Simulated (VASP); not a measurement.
GaP: single point with r2SCAN

GaP:

```
Ga P
1.0
     0.02181    2.72033    2.69852
     2.72033    0.02181    2.69852
     2.74214    2.74214    0.00000
Ga P
1 1
Cartesian
  0.0000 0.0000 0.0060
  1.3711 1.3711 1.3432
```

This cell differs from its parent crystal: strained cell.

```json
{
 "Program": "VASP 6.6.1",
 "Task": "single point",
 "Functional": "r2SCAN",
 "Potentials or basis": "VASP PAW PBE potentials, release 64 (Ga_d, P)",
 "Cutoff": "550 eV",
 "k mesh": "8 × 8 × 8",
 "Occupations": "gaussian, width 0.02 eV",
 "Spin": "no spin polarisation",
 "Dipole correction": "no",
 "Further INCAR settings": "ALGO = Normal; EDIFF = 1e-06; NBANDS = 16"
}
```

* Pressure: 1.2 GPa
* Band gap on the k mesh: 1.72 eV (least direct gap 2.40 eV)

Forces in eV/Å, atoms in the order of the input:
```
Ga   0.000  0.000 -0.002
P    0.000  0.000  0.002
```

Stress tensor (GPa, compression positive):
```
 1.01 -1.20  0.00
-1.20  1.01  0.00
 0.00  0.00  1.63
```

Levels at points of the mesh, in eV from the valence-band top:
```tsv
k point	band 6	band 7	band 8	band 9	band 10	band 11	band 12	band 13
(0.00, 0.00, 0.00)	-13.18	-0.13	-0.02	0.00	2.40	4.05	4.14	4.24
(0.50, 0.00, 0.00)	-10.93	-6.96	-1.34	-1.22	1.94	4.90	5.03	8.77
(0.50, 0.50, 0.00)	-9.99	-7.04	-3.04	-2.83	1.72	2.06	11.36	11.45
(0.00, 0.00, 0.50)	-11.01	-6.99	-1.20	-1.19	2.12	5.04	5.05	8.85
(0.50, 0.00, 0.50)	-10.03	-7.09	-2.88	-2.87	1.85	2.07	11.37	11.38
```

Run time: 4.3 min on 1 thread of Intel(R) Xeon(R) Platinum 8488C (Sapphire Rapids) (shared host), peak memory 0.21 GiB.

Caveat: the cell differs from its parent crystal (strained cell); the PAW data sets were made with another functional, which shifts forces and pressure a little. A k mesh can miss the band edges.
